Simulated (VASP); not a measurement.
# AlPt (Fm-3m) in VASP: further runs

AlPt is run at these levels: PBE; tasks: single point, relaxation of cell and atoms.

Program: VASP 6.6.1. These are calculated values, not measurements. Logs are shortened: lines on timing, memory, paths and dates and some standing lists are left out, and cuts for length are marked.

## (1) The cell of the first run

It takes space group Fm-3m (No. 225, cubic). The conventional cell has a = 4.971 Å, b = 4.971 Å, c = 4.971 Å, α = 90.00°, β = 90.00°, γ = 90.00°. Within 3.3 Å of Al (site symmetry m-3m) lie 6 Pt at 2.49 Å. Pt (site symmetry m-3m) has 6 Al at 2.49 Å within 3.3 Å.

The cell was generated, and may not be a known phase.

## (2) Single point, PBE

File INCAR:

```
SYSTEM = AlPt
PREC = Accurate
ENCUT = 500
EDIFF = 1E-6
ISMEAR = 0
SIGMA = 0.1
LREAL = .False.
LASPH = .True.
NELM = 120
ALGO = Normal
ISIF = 2
LWAVE = .False.
LCHARG = .True.
GGA = PE
LELF = .True.
LVHAR = .True.
NBANDS = 14
GGA_COMPAT = .False.
```

File KPOINTS:

```
regular mesh
0
Gamma
  6 6 6
  0 0 0
```

File POSCAR:

```
AlPt
1.0
    0.0000000000      2.4852825700      2.4852825700
    2.4852825700      0.0000000000      2.4852825700
    2.4852825700      2.4852825700      0.0000000000
Al Pt
1 1
Direct
    0.5000000000      0.5000000000      0.5000000000
    0.0000000000      0.0000000000      0.0000000000
```

Potentials or basis: VASP PAW PBE potentials, release 64 (Al, Pt).

The run is started by

```sh
cat potpaw_PBE.64/Al/POTCAR potpaw_PBE.64/Pt/POTCAR > POTCAR
mpirun -np 1 vasp_std > vasp.out
```

OUTCAR:

```text
SYSTEM = AlPt
   PREC = Accurate
   ENCUT = 500
   EDIFF = 1E-6
   ISMEAR = 0
   LREAL = .False.
   LASPH = .True.
   NELM = 120
   ISIF = 2
   GGA = PE

 ion  position               nearest neighbor table
   1  0.500  0.500  0.500-   2 2.49   2 2.49   2 2.49   2 2.49   2 2.49   2 2.49
   2  0.000  0.000  0.000-   1 2.49   1 2.49   1 2.49   1 2.49   1 2.49   1 2.49

  LATTYP: Found a face centered cubic cell.
 ALAT       =     4.9705651400

  Lattice vectors:

 A1 = (   0.0000000000,   2.4852825700,   2.4852825700)
 A2 = (   2.4852825700,   0.0000000000,   2.4852825700)
 A3 = (   2.4852825700,   2.4852825700,   0.0000000000)

Analysis of symmetry for initial positions (statically):
=====================================================================
 Subroutine PRICEL returns:
 Original cell was already a primitive cell.

 Routine SETGRP: Setting up the symmetry group for a
 face centered cubic supercell.

 Subroutine GETGRP returns: Found 48 space group operations
 (whereof 48 operations were pure point group operations)
 out of a pool of 48 trial point group operations.

The static configuration has the point symmetry O_h .

Analysis of symmetry for dynamics (positions and initial velocities):
=====================================================================
 Subroutine PRICEL returns:
 Original cell was already a primitive cell.

 Routine SETGRP: Setting up the symmetry group for a
 face centered cubic supercell.

 Subroutine GETGRP returns: Found 48 space group operations
 (whereof 48 operations were pure point group operations)
 out of a pool of 48 trial point group operations.

The dynamic configuration has the point symmetry O_h .

 Subroutine INISYM returns: Found 48 space group operations
 (whereof 48 operations are pure point group operations),
 and found     1 'primitive' translations

----------------------------------------------------------------------------------------

                                     Primitive cell

  volume of cell :      30.7013

  direct lattice vectors                    reciprocal lattice vectors
     0.000000000  2.485282570  2.485282570    -0.201184367  0.201184367  0.201184367
     2.485282570  0.000000000  2.485282570     0.201184367 -0.201184367  0.201184367
     2.485282570  2.485282570  0.000000000     0.201184367  0.201184367 -0.201184367

  length of vectors
     3.514720317  3.514720317  3.514720317     0.348461545  0.348461545  0.348461545

  position of ions in fractional coordinates (direct lattice)
     0.500000000  0.500000000  0.500000000
     0.000000000  0.000000000  0.000000000

  ion indices of the primitive-cell ions
[... 79 lines left out ...]
   EMIN   =  10.00;   EMAX   =-10.00  energy-range for DOS
   EFERMI =   0.00;   METHOD = LEGACY
   ISMEAR =     0;   SIGMA  =   0.10  broadening in eV -4-tet -1-fermi 0-gaus
   EFERMI_NEDOS =   21; number of points for ismear=-14 and -15
   IALGO  =     38    algorithm
   IMIX   =      4    mixing-type and parameters
     AMIX     =   0.40;   BMIX     =  1.00
     AMIX_MAG =   1.60;   BMIX_MAG =  1.00
  volume/ion in A,a.u.               =      15.35       103.59
  Fermi-wavevector in a.u.,A,eV,Ry     =   1.229335  2.323106 20.561996  1.511264
  Thomas-Fermi vector in A             =   2.364226
   LORBIT       =      0    0 simple, 1 ext, 2 COOP (PROOUT), +10 PAW based schemes
   GGA     = PE    functional components
   LHFCALC =     F    Hartree Fock is set to
   AEXX    =    0.0000 exact exchange contribution
   IVDW    =     0    specifies the selected vdW correction
   LEPSILON=     F    determine dielectric tensor
   LRPA    =     F    only Hartree local field effects (RPA)
 non-spin polarized calculation
 Gauss-broadening in eV      SIGMA  =   0.10
  energy-cutoff  :      500.00
  volume of cell :       30.70
 maximum number of plane-waves:       797
 NGX is ok and might be reduce to    28
   NGX = 13   NGY = 13   NGZ = 13

 number of electron      13.0000000 magnetization

 Free energy of the ion-electron system (eV)
  ---------------------------------------------------
  ext. energy  EPLUGINS =         0.00000000
  ---------------------------------------------------
  free energy    TOTEN  =       -10.93036682 eV

  energy without entropy =      -10.92497358  energy(sigma->0) =      -10.92767020

 E-fermi :   9.4757     XC(G=0): -11.8002

 val. band max:        9.4368833729   @ k =  -0.3333   0.1667   0.0000
 cond. band min:       9.9784047759   @ k =  -0.3333   0.3333   0.0000
 fundamental gap:      0.5415214030
 Fermi energy:         9.4756698179

 k-point     1 :       0.0000    0.0000    0.0000
  band No.  band energies     occupation
      1      -1.0073      2.00000
      2       5.7112      2.00000
      3       5.7112      2.00000
      4       5.7112      2.00000
      5       5.8693      2.00000
      6       5.8693      2.00000
      7      15.4926      0.00000
      8      15.4926      0.00000
      9      15.4926      0.00000
     10      19.3773      0.00000
     11      22.6748      0.00000
     12      22.6748      0.00000
     13      22.6748      0.00000
     14      23.9650      0.00000
[... 241 lines left out ...]
      1       2.8126      2.00000
      2       4.7049      2.00000
      3       5.4085      2.00000
      4       5.6643      2.00000
      5       7.5695      2.00000
      6       8.2065      2.00000
      7       8.8986      2.00000
      8      10.5215      0.00000
      9      11.4728      0.00000
     10      19.1586      0.00000
     11      19.8148      0.00000
     12      22.4909      0.00000
     13      24.7770      0.00000
     14      26.8736      0.00000

------------------------ aborting loop because EDIFF is reached ----------------------------------------

  FORCE on cell =-STRESS in cart. coord.  units (eV):
  Direction    XX          YY          ZZ          XY          YZ          ZX
  --------------------------------------------------------------------------------------
  -------------------------------------------------------------------------------------
  Total        3.1241695      3.1241695      3.1241695     -0.0000000      0.0000000     -0.0000000
  in kB      163.0376285    163.0376285    163.0376285     -0.0000000      0.0000000     -0.0000000
  external PRESSURE =     163.0376285 kB  Pullay stress =       0.0000000 kB

 VOLUME and BASIS-vectors are now :
 -----------------------------------------------------------------------------
  energy-cutoff  :      500.00
  volume of cell :       30.70
      direct lattice vectors                 reciprocal lattice vectors
     0.000000000  2.485282570  2.485282570    -0.201184367  0.201184367  0.201184367
     2.485282570  0.000000000  2.485282570     0.201184367 -0.201184367  0.201184367
     2.485282570  2.485282570  0.000000000     0.201184367  0.201184367 -0.201184367

 POSITION                                       TOTAL-FORCE (eV/Angst)
 -----------------------------------------------------------------------------------
      2.48528      2.48528      2.48528         0.000000     -0.000000      0.000000
      0.00000      0.00000      0.00000        -0.000000      0.000000     -0.000000
 -----------------------------------------------------------------------------------
    total drift:                               -0.000000      0.000000      0.000000

  FREE ENERGIE OF THE ION-ELECTRON SYSTEM (eV)
  ---------------------------------------------------
  free  energy   TOTEN  =       -10.9303668215 eV

  energy  without entropy=      -10.9249735811  energy(sigma->0) =      -10.92767020
```

OSZICAR:

```text
N       E                     dE             d eps       ncg     rms          rms(c)
DAV:   1     0.473209852748E+02    0.47321E+02   -0.56795E+03   448   0.771E+02
DAV:   2    -0.101084755975E+02   -0.57429E+02   -0.52883E+02   532   0.166E+02
DAV:   3    -0.113013215640E+02   -0.11928E+01   -0.11902E+01   574   0.221E+01
DAV:   4    -0.113082403433E+02   -0.69188E-02   -0.69186E-02   514   0.207E+00
DAV:   5    -0.113083294213E+02   -0.89078E-04   -0.89077E-04   592   0.239E-01    0.811E+00
DAV:   6    -0.109719066400E+02    0.33642E+00   -0.12662E+00   484   0.838E+00    0.262E+00
DAV:   7    -0.109429140612E+02    0.28993E-01   -0.24296E-02   520   0.132E+00    0.159E+00
DAV:   8    -0.109303510371E+02    0.12563E-01   -0.84073E-03   520   0.640E-01    0.167E-01
DAV:   9    -0.109303586760E+02   -0.76388E-05   -0.23550E-04   562   0.106E-01    0.754E-02
DAV:  10    -0.109303674735E+02   -0.87975E-05   -0.17552E-05   550   0.323E-02    0.558E-03
DAV:  11    -0.109303668215E+02    0.65196E-06   -0.25611E-07   344   0.437E-03
   1 F= -.10930367E+02 E0= -.10927670E+02  d E =-.539324E-02
```

stdout:

```text
POSCAR found type information on POSCAR AlPt
 POSCAR found :  2 types and       2 ions
 scaLAPACK will be used
 LDA part: xc-table for (Slater+PW92), standard interpolation
 POSCAR, INCAR and KPOINTS ok, starting setup
 FFT: planning ... GRIDC
 FFT: planning ... GRID_SOFT
 FFT: planning ... GRID
 WAVECAR not read
 entering main loop
```

Run time: 17 s. Hardware: 1 thread of Intel Xeon 8259CL, shared host; peak memory 0.15 GiB.

What came out:

| Item | Value |
| --- | --- |
| Free energy | -10.9304 eV |
| Pressure | 16.3 GPa |
| Band gap on the k mesh | zero (an odd number of electrons rules out a gap without spin polarisation) |

Caveat: the k points lie up to 0.36 Å⁻¹ apart, too coarse for converged energies and pressures of a metal; spin-orbit coupling is left out, which moves the levels of the heavy elements.

## (3) Single point, PBE

This run uses another cell than the first one, of 16.92 Å³/atom.

File INCAR:

```
ALGO = Normal
EDIFF = 1E-6
ENCUT = 500
GGA = PE
GGA_COMPAT = False
ISIF = 2
ISMEAR = 0
LASPH = True
LCHARG = True
LELF = True
LREAL = False
LVHAR = True
LWAVE = False
NBANDS = 14
NELM = 120
PREC = Accurate
SIGMA = 0.1
```

File KPOINTS:

```
k-points
0
Gamma
  6 6 6
```

File POSCAR:

```
AlPt
1.0
    0.0000000000      2.5670523497      2.5670523497
    2.5670523497      0.0000000000      2.5670523497
    2.5670523497      2.5670523497      0.0000000000
Al Pt
1 1
Direct
    0.5000000000      0.5000000000      0.5000000000
    0.0000000000      0.0000000000      0.0000000000
```

Potentials or basis: VASP PAW PBE potentials, release 64 (Al, Pt).

The run is started by

```sh
cat potpaw_PBE.64/Al/POTCAR potpaw_PBE.64/Pt/POTCAR > POTCAR
mpirun -np 1 vasp_std > vasp.out
```

Wall time 17 s (1 thread of Intel Xeon 8259CL, shared host); peak memory 0.16 GiB.

The run converged. Its results:

```yaml
Free_energy: -11.0743 eV
Pressure: -0.3 GPa
Band_gap_on_the_k_mesh: zero (an odd number of electrons rules out a gap without spin polarisation)
```

Levels at points of the mesh, in eV from the Fermi level:
```
           k point  band 3  band 4  band 5  band 6  band 7  band 8  band 9  band 10
(0.00, 0.00, 0.00)   -3.21   -3.21   -3.11   -3.11    5.72    5.72    5.72    10.07
(0.50, 0.00, 0.00)   -3.93   -3.93   -1.99   -1.99   -0.98    6.89    6.89     7.00
(0.50, 0.50, 0.00)   -2.71   -2.55   -1.65   -1.65   -0.60    1.73    1.73     6.14
```

Caveat: spin-orbit coupling is left out, which moves the levels of the heavy elements.

## (4) Relaxation of cell and atoms, PBE

File INCAR:

```
  PREC = Accurate
  ENCUT = 500
  EDIFF = 1E-7
  ISMEAR = 0
  SIGMA = 0.1
  LREAL = F
  LASPH = T
  NELM = 120
  ALGO = Normal
  ISIF = 3
  LWAVE = F
  LCHARG = F
  GGA = PE
  IBRION = 2
  NSW = 90
  EDIFFG = -0.04
  GGA_COMPAT = F
  NELMIN = 4
```

File KPOINTS:

```
Automatic mesh
0
Gamma
  6 6 6
```

File POSCAR:

```
AlPt
1.0
    0.0000000000      2.4852825700      2.4852825700
    2.4852825700      0.0000000000      2.4852825700
    2.4852825700      2.4852825700      0.0000000000
Al Pt
1 1
Direct
    0.5000000000      0.5000000000      0.5000000000
    0.0000000000      0.0000000000      0.0000000000
```

The run is started by

```sh
cat potpaw_PBE.64/Al/POTCAR potpaw_PBE.64/Pt/POTCAR > POTCAR
mpirun -np 1 vasp_std > vasp.out
```

Run time: 32 s. Hardware: 1 thread of Intel Xeon 8259CL, shared host; peak memory 0.16 GiB.

It converged, with:

- Free energy: -11.0733 eV
- Relaxed volume: 16.93 Å³/atom
- Relaxed cell: a = 3.631 Å, b = 3.631 Å, c = 3.631 Å, α = 60.00°, β = 60.00°, γ = 60.00°
- Space group after relaxing (to 0.1 Å): Fm-3m (No. 225)
- Energy gained by relaxing: 71.5 meV/atom
- Ionic steps: 3
- Pressure after relaxing: -0.3 GPa
- Band gap on the k mesh: zero (an odd number of electrons rules out a gap without spin polarisation)

The path:
```csv
step,energy change (eV),largest force (eV/Å),pressure (GPa),volume (Å³)
1,0.0000,0.0000,16.30,30.70
2,0.0511,0.0000,-12.55,38.18
3,-0.1429,0.0000,-0.32,33.86
```

Final structure:
```
CELL_PARAMETERS angstrom
0.00000 2.56768 2.56768
2.56768 0.00000 2.56768
2.56768 2.56768 0.00000
ATOMIC_POSITIONS crystal
Al 0.50000 0.50000 0.50000
Pt 0.00000 0.00000 0.00000
```

Levels at points of the mesh, in eV from the Fermi level:
| k point | band 2 | band 3 | band 4 | band 5 | band 6 | band 7 | band 8 | band 9 | band 10 |
| --- | --- | --- | --- | --- | --- | --- | --- | --- | --- |
| (0.00, 0.00, 0.00) | -3.20 | -3.20 | -3.20 | -3.11 | -3.11 | 5.71 | 5.71 | 5.71 | 10.07 |
| (0.50, 0.00, 0.00) | -4.81 | -3.92 | -3.92 | -1.99 | -1.99 | -0.98 | 6.89 | 6.89 | 7.00 |
| (0.50, 0.50, 0.00) | -4.24 | -2.70 | -2.55 | -1.65 | -1.65 | -0.60 | 1.73 | 1.73 | 6.14 |

Caveat: the k points lie up to 0.35 Å⁻¹ apart in the final cell, too coarse for converged energies and pressures of a metal; spin-orbit coupling is left out, which moves the levels of the heavy elements.

## (5) Single point, PBE

This run uses another cell than the first one, of 16.94 Å³/atom.

File INCAR:

```
PREC     = Accurate       # precision mode
ENCUT    = 500            # plane-wave cutoff, eV
EDIFF    = 1E-6           # SCF threshold, eV
ISMEAR   = 0              # smearing method
SIGMA    = 0.1            # smearing width, eV
LREAL    = F              # projectors in reciprocal space
LASPH    = T              # aspherical terms in the spheres
NELM     = 120            # most SCF steps
ALGO     = Normal         # electronic algorithm
ISIF     = 2              # what is computed and relaxed
LWAVE    = F              # write WAVECAR
LCHARG   = F              # write CHGCAR
GGA      = PE             # functional
NBANDS   = 14             # bands
GGA_COMPAT= F
```

File KPOINTS:

```
Automatic mesh
0
Gamma
  18 18 18
```

File POSCAR:

```
AlPt
1.0
    0.0000000000      2.5682779503      2.5682779503
    2.5682779503      0.0000000000      2.5682779503
    2.5682779503      2.5682779503      0.0000000000
Al Pt
1 1
Direct
    0.5000000000      0.5000000000      0.5000000000
    0.0000000000      0.0000000000      0.0000000000
```

The run is started by

```sh
cat potpaw_PBE.64/Al/POTCAR potpaw_PBE.64/Pt/POTCAR > POTCAR
mpirun -np 1 vasp_std > vasp.out
```

Run time: 1.8 min. Hardware: 1 thread of Intel Xeon 8259CL, shared host; peak memory 0.23 GiB.

The run converged. Its results:

* Free energy: -11.0580 eV
* Pressure: -0.1 GPa
* Band gap on the k mesh: zero (an odd number of electrons rules out a gap without spin polarisation)

Levels at points of the mesh, in eV from the Fermi level:
```
           k point  band 3  band 4  band 5  band 6  band 7  band 8  band 9  band 10
(0.00, 0.00, 0.00)   -3.34   -3.34   -3.24   -3.24    5.55    5.55    5.55     9.91
(0.50, 0.00, 0.00)   -4.06   -4.06   -2.12   -2.12   -1.12    6.73    6.73     6.84
(0.50, 0.50, 0.00)   -2.86   -2.68   -1.78   -1.78   -0.74    1.57    1.57     5.98
```

Caveat: spin-orbit coupling is left out, which moves the levels of the heavy elements.

## (6) Relaxation of cell and atoms, PBE

This run uses another cell than the first one, of 16.92 Å³/atom.

File INCAR:

```
  PREC = Accurate
  ENCUT = 500
  EDIFF = 1E-7
  ISMEAR = 0
  SIGMA = 0.1
  LREAL = F
  LASPH = T
  NELM = 120
  ALGO = Normal
  ISIF = 3
  LWAVE = F
  LCHARG = F
  GGA = PE
  IBRION = 2
  NSW = 100
  EDIFFG = -0.01
  GGA_COMPAT = F
  NELMIN = 4
```

KPOINTS is that of step 5.

File POSCAR:

```
AlPt
1.0
    0.0000000000      2.5670523497      2.5670523497
    2.5670523497      0.0000000000      2.5670523497
    2.5670523497      2.5670523497      0.0000000000
Al Pt
1 1
Direct
    0.5000000000      0.5000000000      0.5000000000
    0.0000000000      0.0000000000      0.0000000000
```

Potentials or basis: VASP PAW PBE potentials, release 64 (Al, Pt).

The run is started by

```sh
cat potpaw_PBE.64/Al/POTCAR potpaw_PBE.64/Pt/POTCAR > POTCAR
mpirun -np 1 vasp_std > vasp.out
```

Run time: 91 s. Hardware: 1 thread of Intel Xeon 8259CL, shared host; peak memory 0.22 GiB.

It converged, with:

```yaml
Free_energy: -11.0580 eV
Pressure_after_relaxing: 0.1 GPa
Band_gap_on_the_k_mesh: zero (an odd number of electrons rules out a gap without spin polarisation)
```

Final structure:
```
CELL_PARAMETERS angstrom
0.00000 2.56705 2.56705
2.56705 0.00000 2.56705
2.56705 2.56705 0.00000
ATOMIC_POSITIONS crystal
Al 0.50000 0.50000 0.50000
Pt 0.00000 0.00000 0.00000
```

Levels at points of the mesh, in eV from the Fermi level:
```
           k point  band 4  band 5  band 6  band 7  band 8  band 9
(0.00, 0.00, 0.00)   -3.35   -3.25   -3.25    5.55    5.55    5.55
(0.50, 0.00, 0.00)   -4.07   -2.12   -2.12   -1.12    6.73    6.73
(0.50, 0.50, 0.00)   -2.69   -1.79   -1.79   -0.74    1.57    1.57
```

Caveat: the relaxation stopped at its first step, so nothing moved; spin-orbit coupling is left out, which moves the levels of the heavy elements.

## (7) Overview

| task | cell | k mesh | gap on the mesh (eV) | pressure (GPa) |
| --- | --- | --- | --- | --- |
| single point | a = 3.515 Å, angles 60.0°, 2 atoms | 6 × 6 × 6 | none | 16.3 |
| single point | a = 3.630 Å, angles 60.0°, 2 atoms | 6 × 6 × 6 | none | -0.3 |
| relaxation of cell and atoms | relaxed from a = 3.515 Å, angles 60.0°, 2 atoms | 6 × 6 × 6 | none | -0.3 |
| single point | a = 3.632 Å, angles 60.0°, 2 atoms | 18 × 18 × 18 | none | -0.1 |
| relaxation of cell and atoms | relaxed from a = 3.630 Å, angles 60.0°, 2 atoms | 18 × 18 × 18 | none | 0.1 |

Alike in all rows: level PBE; potentials or basis VASP PAW PBE potentials, release 64 (Al, Pt); no spin polarisation; cutoff (eV) 500; smearing gaussian 0.1 eV.

Caveats: some runs use coarse meshes; spin-orbit coupling is left out, which moves the levels of the heavy elements; the relaxation stopped at its first step, so nothing moved (at least some runs).

Absolute energies hang on the potentials; compare differences alone.

The gap in the log of VASP goes by the Fermi energy; the results here count the filled bands.